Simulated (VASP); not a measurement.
# WC (Pm) in VASP: single point with PBE

Aim: the single point of WC with PBE.

All numbers are computed with VASP 6.6.1; they aren't measurements. Logs are shortened: lines on timing, memory, paths and dates and some standing lists are left out, and cuts for length are marked.

## 1. The cell of the first run

The structure is monoclinic, space group Pm (No. 6). The conventional cell has a = 2.901 Å, b = 2.829 Å, c = 2.901 Å, α = 90.00°, β = 120.00°, γ = 90.00°. Within 3.0 Å of W (site symmetry m) lie 6 C at 2.13 to 2.26 Å and 8 W at 2.83 to 2.90 Å. Within 3.0 Å of C (site symmetry m) lie 6 W at 2.13 to 2.26 Å and 8 C at 2.83 to 2.90 Å.

## 2. Single point, PBE (atom 1 (W) moved by (-0.100, +0.000) A along x and y)

INCAR reads:

```
SYSTEM = WC
  ALGO = Normal
  EDIFF = 1E-6
  ENCUT = 1300
  GGA = PE
  GGA_COMPAT = .FALSE.
  ISIF = 2
  ISMEAR = 0
  LASPH = .TRUE.
  LCHARG = .FALSE.
  LREAL = .FALSE.
  LWAVE = .FALSE.
  NBANDS = 16
  NELM = 120
  PREC = Accurate
  SIGMA = 0.15
```

KPOINTS reads:

```
k-points
0
G
  18 18 16
  0 0 0
```

POSCAR reads:

```
WC
1.0
    2.9005014360      0.0000000000      0.0000000000
   -1.4502507180      2.5119079273      0.0000000000
    0.0000000000      0.0000000000      2.8290000000
W C
1 1
Direct
   -0.0344767973      0.0000000000      0.0000000000
    0.6666666667      0.3333333333      0.5000000000
```

Potentials or basis: VASP PAW PBE potentials, release 64 (W_sv, C_h).

On the command line:

```console
> cat potpaw_PBE.64/W_sv/POTCAR potpaw_PBE.64/C_h/POTCAR > POTCAR
> mpirun -np 1 vasp_std > vasp.out
```

OUTCAR:

```text
SYSTEM = WC
   EDIFF = 1E-6
   ENCUT = 1300
   GGA = PE
   ISIF = 2
   ISMEAR = 0
   LASPH = .TRUE.
   LREAL = .FALSE.
   NELM = 120
   PREC = Accurate

 ion  position               nearest neighbor table
   1  0.966  0.000  0.000-   2 2.13   2 2.13   2 2.19   2 2.19   2 2.26   2 2.26
   2  0.667  0.333  0.500-   1 2.13   1 2.13   1 2.19   1 2.19   1 2.26   1 2.26

  LATTYP: Found a hexagonal cell.
 ALAT       =     2.9005014360
 C/A-ratio  =     0.9753485949

  Lattice vectors:

 A1 = (   2.9005014360,   0.0000000000,   0.0000000000)
 A2 = (  -1.4502507180,   2.5119079273,   0.0000000000)
 A3 = (   0.0000000000,   0.0000000000,   2.8290000000)

Analysis of symmetry for initial positions (statically):
=====================================================================
 Subroutine PRICEL returns:
 Original cell was already a primitive cell.

 Routine SETGRP: Setting up the symmetry group for a
 hexagonal supercell.

 Subroutine GETGRP returns: Found  2 space group operations
 (whereof  2 operations were pure point group operations)
 out of a pool of 24 trial point group operations.

The static configuration has the point symmetry C_1h.

Analysis of symmetry for dynamics (positions and initial velocities):
=====================================================================
 Subroutine PRICEL returns:
 Original cell was already a primitive cell.

 Routine SETGRP: Setting up the symmetry group for a
 hexagonal supercell.

 Subroutine GETGRP returns: Found  2 space group operations
 (whereof  2 operations were pure point group operations)
 out of a pool of 24 trial point group operations.

The dynamic configuration has the point symmetry C_1h.

 Subroutine INISYM returns: Found  2 space group operations
 (whereof  2 operations are pure point group operations),
 and found     1 'primitive' translations

----------------------------------------------------------------------------------------

                                     Primitive cell

  volume of cell :      20.6115

  direct lattice vectors                    reciprocal lattice vectors
     2.900501436  0.000000000  0.000000000     0.344767973  0.199051882  0.000000000
    -1.450250718  2.511907927  0.000000000     0.000000000  0.398103764  0.000000000
     0.000000000  0.000000000  2.829000000     0.000000000  0.000000000  0.353481796

  length of vectors
     2.900501436  2.900501436  2.829000000     0.398103764  0.398103764  0.353481796

  position of ions in fractional coordinates (direct lattice)
     0.965523203  0.000000000  0.000000000
     0.666666667  0.333333333  0.500000000

  ion indices of the primitive-cell ions
   primitive index   ion index
                 1           1
                 2           2

----------------------------------------------------------------------------------------

 KPOINTS: k-points

Automatic generation of k-mesh.
 Grid dimensions read from file:
 generate k-points for:   18   18   16

 Generating k-lattice:

  Cartesian coordinates                     Fractional coordinates (reciprocal lattice)
     0.019153776  0.011058438  0.000000000     0.055555556  0.000000000  0.000000000
     0.000000000  0.022116876  0.000000000     0.000000000  0.055555556  0.000000000
     0.000000000  0.000000000  0.022092612     0.000000000  0.000000000  0.062500000

  Length of vectors
     0.022116876  0.022116876  0.022092612

  Shift w.r.t. Gamma in fractional coordinates (k-lattice)
     0.000000000  0.000000000  0.000000000

 Subroutine IBZKPT returns following result:
 ===========================================

 Found   1476 irreducible k-points:

 Following reciprocal coordinates:
            Coordinates               Weight
  0.000000  0.000000  0.000000      1.000000
  0.055556  0.000000  0.000000      2.000000
  0.000000  0.055556  0.000000      2.000000
 -0.055556  0.055556  0.000000      2.000000
  0.111111  0.000000  0.000000      2.000000
  0.000000  0.111111  0.000000      2.000000
[... 16 lines left out ...]
  0.444444 -0.000000  0.000000      2.000000
  0.000000  0.444444  0.000000      2.000000
 [... further k-points ...]
   k-points           NKPTS =   1476   k-points in BZ     NKDIM =   1476   number of bands    NBANDS=     16
   number of dos      NEDOS =    301   number of ions     NIONS =      2
   total plane-waves  NPLWV =  46656
   dimension x,y,z NGX =    36 NGY =   36 NGZ =   36
   dimension x,y,z NGXF=    72 NGYF=   72 NGZF=   72
   ions per type =               1   1
   NGX,Y,Z   is equivalent  to a cutoff of  20.63, 20.63, 21.16 a.u.
   NGXF,Y,Z  is equivalent  to a cutoff of  41.27, 41.27, 42.31 a.u.
 SYSTEM =  WC
   PREC   = accura    normal or accurate (medium, high low for compatibility)
   ISTART =      0    job   : 0-new  1-cont  2-samecut
   ICHARG =      2    charge: 1-file 2-atom 10-const
   ISPIN  =      1    spin polarized calculation?
   LNONCOLLINEAR =      F non collinear calculations
   LSORBIT =      F    spin-orbit coupling
   LASPH  =      T    aspherical Exc in radial PAW
   ENCUT  = 1300.0 eV  95.55 Ry    9.77 a.u.   8.53  8.53  8.32*2*pi/ulx,y,z
   NELM   =    120;   NELMIN=  2; NELMDL= -5     # of ELM steps
   EDIFF  = 0.1E-05   stopping-criterion for ELM
   LREAL  =      F    real-space projection
   EDIFFG = 0.1E-04   stopping-criterion for IOM
   NSW    =      0    number of steps for IOM
   IBRION =     -1    ionic relax: 0-MD 1-quasi-New 2-CG
   NFREE  =      0    steps in history (QN), initial steepest desc. (CG)
   ISIF   =      2    stress and relaxation
   ISYM   =      2    0-nonsym 1-usesym 2-fastsym
   POTIM  = 0.5000    time-step for ionic-motion
   TEBEG  =    0.0;   TEEND  =   0.0 temperature during run
   PSTRESS=    0.0 pullay stress
   NELECT =      18.0000    total number of electrons
   NUPDOWN=      -1.0000    fix difference up-down
   EMIN   =  10.00;   EMAX   =-10.00  energy-range for DOS
   EFERMI =   0.00;   METHOD = LEGACY
   ISMEAR =     0;   SIGMA  =   0.15  broadening in eV -4-tet -1-fermi 0-gaus
   EFERMI_NEDOS =   21; number of points for ismear=-14 and -15
   IALGO  =     38    algorithm
   IMIX   =      4    mixing-type and parameters
     AMIX     =   0.40;   BMIX     =  1.00
     AMIX_MAG =   1.60;   BMIX_MAG =  1.00
  volume/ion in A,a.u.               =      10.31        69.55
  Fermi-wavevector in a.u.,A,eV,Ry     =   1.564813  2.957068 33.315762  2.448639
  Thomas-Fermi vector in A             =   2.667381
   LORBIT       =      0    0 simple, 1 ext, 2 COOP (PROOUT), +10 PAW based schemes
   GGA     = PE    functional components
   LHFCALC =     F    Hartree Fock is set to
   AEXX    =    0.0000 exact exchange contribution
   IVDW    =     0    specifies the selected vdW correction
   LEPSILON=     F    determine dielectric tensor
   LRPA    =     F    only Hartree local field effects (RPA)
 non-spin polarized calculation
 Gauss-broadening in eV      SIGMA  =   0.15
  energy-cutoff  :     1300.00
  volume of cell :       20.61
 maximum number of plane-waves:      2248
 NGX is ok and might be reduce to    36

 number of electron      18.0000000 magnetization

 Free energy of the ion-electron system (eV)
  ---------------------------------------------------
  ext. energy  EPLUGINS =         0.00000000
  ---------------------------------------------------
  free energy    TOTEN  =       -22.36267454 eV

  energy without entropy =      -22.35985437  energy(sigma->0) =      -22.36126446

 E-fermi :  11.5340     XC(G=0): -13.8699

 val. band max:       11.5283188907   @ k =  -0.3333  -0.4444   0.0000
 cond. band min:      11.5398554185   @ k =  -0.4444  -0.2222   0.0000
 fundamental gap:      0.0115365279
 Fermi energy:        11.5340247365

 k-point     1 :       0.0000    0.0000    0.0000
  band No.  band energies     occupation
      1     -62.4704      2.00000
      2     -26.4566      2.00000
      3     -26.3545      2.00000
      4     -26.3460      2.00000
      5      -2.9954      2.00000
      6       7.0959      2.00000
[... 8 lines left out ...]
     15      25.9000      0.00000
     16      27.6953      0.00000

 k-point     2 :       0.0556    0.0000    0.0000
  band No.  band energies     occupation
      1     -62.4686      2.00000
      2     -26.4533      2.00000
      3     -26.3795      2.00000
      4     -26.3533      2.00000
      5      -2.9160      2.00000
      6       7.1355      2.00000
[... 8 lines left out ...]
     15      25.5697      0.00000
     16      28.1662      0.00000

 k-point     3 :       0.0000    0.0556    0.0000
  band No.  band energies     occupation
      1     -62.4686      2.00000
      2     -26.4532      2.00000
      3     -26.3791      2.00000
      4     -26.3540      2.00000
      5      -2.9130      2.00000
      6       7.1283      2.00000
[... 8 lines left out ...]
     15      25.7045      0.00000
     16      27.9382      0.00000

 k-point     4 :      -0.0556    0.0556    0.0000
  band No.  band energies     occupation
      1     -62.4686      2.00000
      2     -26.4531      2.00000
      3     -26.3729      2.00000
      4     -26.3605      2.00000
      5      -2.9106      2.00000
      6       7.1143      2.00000
[... 8 lines left out ...]
     15      25.8254      0.00000
     16      27.8816      0.00000
[... 324 lines left out ...]
 k-point    22 :      -0.3889    0.3889    0.0000
  band No.  band energies     occupation
      1     -62.4172      2.00000
      2     -27.0916      2.00000
      3     -26.5280      2.00000
      4     -26.3532      2.00000
      5       0.0208      2.00000
      6       4.6102      2.00000
[... 8 lines left out ...]
     15      25.8083      0.00000
     16      28.8024      0.00000

 k-point    23 :       0.4444   -0.0000    0.0000
  band No.  band energies     occupation
      1     -62.4124      2.00000
      2     -27.1520      2.00000
      3     -26.5357      2.00000
      4     -26.3487      2.00000
      5       0.0089      2.00000
      6       4.7802      2.00000
[... 8 lines left out ...]
     15      24.7358      0.00000
     16      29.0265      0.00000

 k-point    24 :       0.0000    0.4444    0.0000
  band No.  band energies     occupation
      1     -62.4122      2.00000
      2     -27.1596      2.00000
      3     -26.5378      2.00000
      4     -26.3455      2.00000
      5       0.2451      2.00000
      6       4.5285      2.00000
[... 8 lines left out ...]
     15      24.6484      0.00000
     16      29.0736      0.00000

 [... further k-points ...]

------------------------ aborting loop because EDIFF is reached ----------------------------------------

  FORCE on cell =-STRESS in cart. coord.  units (eV):
  Direction    XX          YY          ZZ          XY          YZ          ZX
  --------------------------------------------------------------------------------------
  -------------------------------------------------------------------------------------
  Total        1.3446635      1.3318779      1.6245565     -0.5748811      0.0000000      0.0000000
  in kB      104.5236251    103.5297725    126.2803139    -44.6867630      0.0000000      0.0000000
  external PRESSURE =     111.4445705 kB  Pullay stress =       0.0000000 kB

 VOLUME and BASIS-vectors are now :
 -----------------------------------------------------------------------------
  energy-cutoff  :     1300.00
  volume of cell :       20.61
      direct lattice vectors                 reciprocal lattice vectors
     2.900501436  0.000000000  0.000000000     0.344767973  0.199051882  0.000000000
    -1.450250718  2.511907927  0.000000000     0.000000000  0.398103764  0.000000000
     0.000000000  0.000000000  2.829000000     0.000000000  0.000000000  0.353481796

 POSITION                                       TOTAL-FORCE (eV/Angst)
 -----------------------------------------------------------------------------------
      2.80050      0.00000      0.00000         1.606762     -0.112491      0.000000
      1.45025      0.83730      1.41450        -1.606762      0.112491      0.000000
 -----------------------------------------------------------------------------------
    total drift:                                0.000027     -0.000010     -0.000000

  FREE ENERGIE OF THE ION-ELECTRON SYSTEM (eV)
  ---------------------------------------------------
  free  energy   TOTEN  =       -22.3626745422 eV

  energy  without entropy=      -22.3598543743  energy(sigma->0) =      -22.36126446
```

It took 11 min on 1 thread of Intel Xeon 6975P-C (Granite Rapids), shared host; peak memory 1.8 GiB.

What came out:

| Quantity | Value |
| --- | --- |
| Free energy | -22.3627 eV |
| Pressure | 11.1 GPa |
| Largest force | 1.611 eV/Å |
| Band gap on the k mesh | zero (bands 9 and 10 overlap by 1.27 eV) |

Forces in eV/Å, atoms in the order of the input:
```
W    1.607 -0.112  0.000
C   -1.607  0.112  0.000
```

Stress tensor (GPa, compression positive):
```
10.45 -4.47  0.00
-4.47 10.35  0.00
 0.00  0.00 12.63
```

Caveat: the cell differs from its parent crystal (atom 1 (W) moved by (-0.100, +0.000) A along x and y); the cell stands under pressure; spin-orbit coupling is left out, which moves the levels of the heavy elements; forces of over 1 eV/Å act on the atoms, so gaps and moduli don't describe the material at rest.
